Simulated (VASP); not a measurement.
The system is Al3Ga2P5.

```
CELL_PARAMETERS angstrom
0.02495 -3.84033 -0.09899
3.85003 -0.02495 -0.05735
-2.14014 2.28243 13.84380
ATOMIC_POSITIONS crystal
Al 0.19547 0.19966 0.39743
Al 0.83456 0.80043 0.59962
Al 0.99809 0.00674 0.00109
Ga 0.60609 0.58787 0.20801
Ga 0.39301 0.41888 0.79687
P 0.14117 0.64106 0.30050
P 0.75051 0.23247 0.49953
P 0.35891 0.84402 0.70154
P 0.93826 0.46760 0.89798
P 0.53393 0.05128 0.09743
```

- Program: VASP 6.6.1
- Task: relaxation of cell and atoms
- Functional: PBE
- Potentials or basis: VASP PAW PBE potentials, release 64 (Al, Ga_d, P)
- Cutoff: 600 eV
- k mesh: 4 × 4 × 4
- Occupations: gaussian, width 0.1 eV
- Spin: no spin polarisation

At the start: pressure 3.4 GPa; volume 20.33 Å³/atom.

Q: How do energy, volume and symmetry change on relaxing?

A: Over 18 steps the energy falls by 65.6 meV/atom and the volume is 20.90 Å³/atom (+2.8 %); space group P1 (No. 1, to 0.1 Å) before, I-4m2 (No. 119, to 0.1 Å).

Step by step:
| step | energy change (eV) | largest force (eV/Å) | pressure (GPa) | volume (Å³) |
| --- | --- | --- | --- | --- |
| 1 | 0.0000 | 2.1063 | 3.36 | 203.34 |
| 2 | -0.4301 | 0.6932 | -2.12 | 215.84 |
| 3 | -0.5412 | 0.6506 | -0.86 | 211.54 |
| 4 | -0.6204 | 0.2401 | -0.12 | 209.31 |
| 5 | -0.6240 | 0.2741 | 0.10 | 208.73 |
| 6 | -0.6377 | 0.1325 | 0.06 | 208.80 |
| 7 | -0.6382 | 0.1590 | 0.06 | 208.81 |
| 8 | -0.6436 | 0.1271 | -0.04 | 209.07 |
| 9 | -0.6443 | 0.1159 | -0.09 | 209.21 |
| 10 | -0.6477 | 0.0830 | 0.01 | 208.95 |
| 11 | -0.6496 | 0.1302 | 0.17 | 208.56 |
| 12 | -0.6520 | 0.0998 | 0.07 | 208.80 |
| 13 | -0.6536 | 0.0897 | -0.08 | 209.21 |
| 14 | -0.6548 | 0.0294 | -0.02 | 209.07 |
| 15 | -0.6549 | 0.0444 | 0.00 | 209.01 |
| 16 | -0.6551 | 0.0261 | 0.01 | 208.98 |
| 17 | -0.6553 | 0.0266 | 0.03 | 208.95 |
| 18 | -0.6555 | 0.0191 | -0.02 | 209.05 |

Final structure:
```xyz
10
Lattice="0.0010 -3.9120 -0.0003 3.9116 -0.0003 0.0003 -1.9573 1.9571 13.6610" Properties=species:S:1:pos:R:3 pbc="T T T"
Al   -0.0098   -0.0059    5.4641
Al    1.9553   -1.9604    8.1978
Al   -1.9523   -1.9467   13.6601
Ga    1.9559   -1.9493    2.7296
Ga    0.0049   -0.0028   10.9312
P     1.9472    0.0047    4.1052
P    -0.0018   -1.9627    6.8305
P     1.9596   -0.0036    9.5565
P     0.0050   -1.9573   12.3051
P     0.0010   -1.9478    1.3554
```

Run time: the PBE cell relaxation behind this (10 atoms in its input) took 95 min on one MPI rank of virtual AMD Turin. Launch command: `mpirun -np 1 vasp_std > vasp.out`. The host was shared with other jobs.
